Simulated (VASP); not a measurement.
Crystal: CO2.

```
C O
1.0
     5.62400    0.00000    0.00000
     0.00000    5.62400    0.00000
     0.00000    0.00000    5.62400
C O
4 8
Direct
  0.00000 0.00000 0.00000
  0.50000 0.00000 0.50000
  0.50000 0.50000 0.00000
  0.00000 0.50000 0.50000
  0.11850 0.11850 0.11850
  0.38150 0.88150 0.61850
  0.61850 0.38150 0.88150
  0.88150 0.61850 0.38150
  0.88150 0.88150 0.88150
  0.61850 0.11850 0.38150
  0.38150 0.61850 0.11850
  0.11850 0.38150 0.61850
```

Base run:

```yaml
Program: VASP 6.6.1
Functional: PBE
Potentials_or_basis: VASP PAW PBE potentials, release 64 (C_h, O_h)
Cutoff: 1000 eV
k_mesh: 4 × 4 × 4
Occupations: fermi-dirac, width 0.02 eV
Spin: no spin polarisation
```

Its results: band gap on the k mesh 6.92 eV; pressure 5.5 GPa; largest force 1.565 eV/Å.

**Question.** The run is repeated on the same cell with these changes: potentials or basis from VASP PAW PBE potentials, release 64 (C_h, O_h) to VASP PAW PBE potentials, release 64 (C, O); cutoff from 1000 eV to 520 eV; dispersion from none to D4. What comes out?

**Answer.** Band gap on the k mesh 6.90 eV; pressure 6.2 GPa; largest force 2.244 eV/Å.

Caveats: the cell stands under pressure; forces of over 1 eV/Å act on the atoms, so gaps and moduli don't describe the material at rest; this functional lacks dispersion, which holds the molecules together, so the pressure and a relaxed volume are unreliable (at least some runs).

A k mesh can miss the band edges.

Run times: of two timed runs behind this (inputs of 12 atoms), the shorter took 84 s of wall time and the longer 4.6 min, on one MPI rank of AMD EPYC 7R43 (Zen 3) or Intel Xeon (Emerald Rapids). Launch command: `mpirun -np 1 vasp_std > vasp.out`. The hosts were shared with other jobs.
